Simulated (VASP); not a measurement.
Write the native input for VASP 6.6.1 that does the following.

| Item | Value |
| --- | --- |
| Task | single point |
| Functional | PBE |
| Potentials or basis | VASP PAW PBE potentials, release 64 (Li_sv, Nb_sv, O) |
| Cutoff | 520 eV |
| k mesh | 6 × 6 × 6 |
| Occupations | gaussian, width 0.05 eV |
| Spin | no spin polarisation |
| Dipole correction | no |
| Further INCAR settings | ALGO = Normal; EDIFF = 1e-07; NBANDS = 45 |

The structure of LiNbO3 lies in POSCAR:

```
LiNbO3
1.0
    2.5948427099      1.4981331371      4.6721811297
   -2.5948427099      1.4981331371      4.6721811297
    0.0000000000     -2.9962662741      4.6721811297
Li Nb O
2 2 6
Direct
    0.2932550984      0.3629581435      0.2184797001
    0.7816289705      0.7816289705      0.7816289705
    0.0004207091      0.0004207091      0.0004207091
    0.5004207091      0.5004207091      0.5004207091
    0.1105883052      0.3579662670      0.7210657481
    0.7210657481      0.1105883052      0.3579662670
    0.3579662670      0.7210657481      0.1105883052
    0.2210657481      0.8579662670      0.6105883052
    0.8579662670      0.6105883052      0.2210657481
    0.6105883052      0.2210657481      0.8579662670
```

This cell differs from its parent crystal: atom 1 (Li) moved -0.400 Å towards its neighbour atom 8 (O) at 2.084 Å.

The input as run:

INCAR

```
SYSTEM = LiNbO3
PREC = Accurate
ENCUT = 520
EDIFF = 1E-7
ISMEAR = 0
SIGMA = 0.05
LREAL = .FALSE.
LASPH = .TRUE.
NELM = 60
ALGO = Normal
ISIF = 2
LWAVE = .FALSE.
LCHARG = .FALSE.
GGA = PE
NBANDS = 45
```

KPOINTS

```
regular mesh
0
G
  6 6 6
  0 0 0
```

Potentials or basis: VASP PAW PBE potentials, release 64 (Li_sv, Nb_sv, O).

Launch:

```bash
$ cat potpaw_PBE.64/Li_sv/POTCAR potpaw_PBE.64/Nb_sv/POTCAR potpaw_PBE.64/O/POTCAR > POTCAR
$ mpirun -np 1 vasp_std > vasp.out
```

Results of the run:

| Quantity | Value |
| --- | --- |
| Largest force | 1.044 eV/Å |
| Band gap on the k mesh | 3.49 eV, indirect (least direct gap 3.53 eV) |

Caveat: the cell differs from its parent crystal (atom 1 (Li) moved -0.400 Å towards its neighbour atom 8 (O) at 2.084 Å); forces of over 1 eV/Å act on the atoms, so gaps and moduli don't describe the material at rest.

Run time: 10 min on 1 thread of Intel(R) Xeon(R) Platinum 8488C (Sapphire Rapids), with other jobs on the host, peak memory 0.54 GiB.
